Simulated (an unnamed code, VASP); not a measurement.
## Two plane-wave programs on TaGe3Ru

```
Ta Ge Ru
1.0
     4.26952    0.00000    0.00000
     0.00000    4.26952    0.00000
     0.00000    0.00000    4.26952
Ta Ge Ru
1 3 1
Direct
  0.00000 0.00000 0.00000
  0.00000 0.50000 0.50000
  0.50000 0.00000 0.50000
  0.50000 0.50000 0.00000
  0.50000 0.50000 0.50000
```

Change from the starting cell: species swapped into the CdNi3N type (Pm-3m, No. 221).

Alike in both runs: task relaxation of cell and atoms; functional PBE; k mesh 4 × 4 × 4; occupations gaussian, width 0.1 eV; no spin polarisation.

```csv
,VASP,unnamed code
version,VASP 6.6.1,unnamed code
potentials or method,"VASP PAW PBE potentials, release 64 (Ta_pv, Ge_d, Ru_pv), cutoff 600 eV","scalar-relativistic, plane waves, PAW"
valence electrons in the cell,67,71
```

The unnamed code gave:

```
gap on the k mesh at the Fermi level, each at its own relaxed structure (eV) : none
relaxed volume (Å³/atom)                                                     : 20.67
relaxed cell length with the largest relative difference (Å)                 : 4.693
```

Task: Estimate VASP's values.

Result: gap on the k mesh at the Fermi level, each at its own relaxed structure (eV): none; relaxed volume (Å³/atom): 20.70; relaxed cell length with the largest relative difference (Å): 4.695.

A gap of «none» marks a metal or a gap that the smearing closes. VASP's potentials hold 67 valence electrons a cell and the unnamed code's 71, so a difference there can come from the potentials and not from the codes.

The k mesh is coarse, so the values compare programs but aren't converged. Neither program's run includes spin-orbit coupling. Noted on VASP's run: the volume moved by over 15 %.

How long it took:

|  | VASP | unnamed code |
| --- | --- | --- |
| wall time | not given | 22 s |
| run on | 1 core | 1 thread |
| processor | Intel Xeon 6975P-C | Arm Neoverse V1 |
| launch command | `mpirun -np 1 vasp_std > vasp.out` | `dft run input.yaml --threads 1 --pin off --max-ram 2560MiB --backend cpu --events-out ev --progress --plain --runs-dir out` |

Each time is that of a single run on a host shared with other jobs, which can slow it. The unnamed code's time covers its whole relaxation, of 8 steps. The unnamed code was a development build. These times show the scale of the cost.
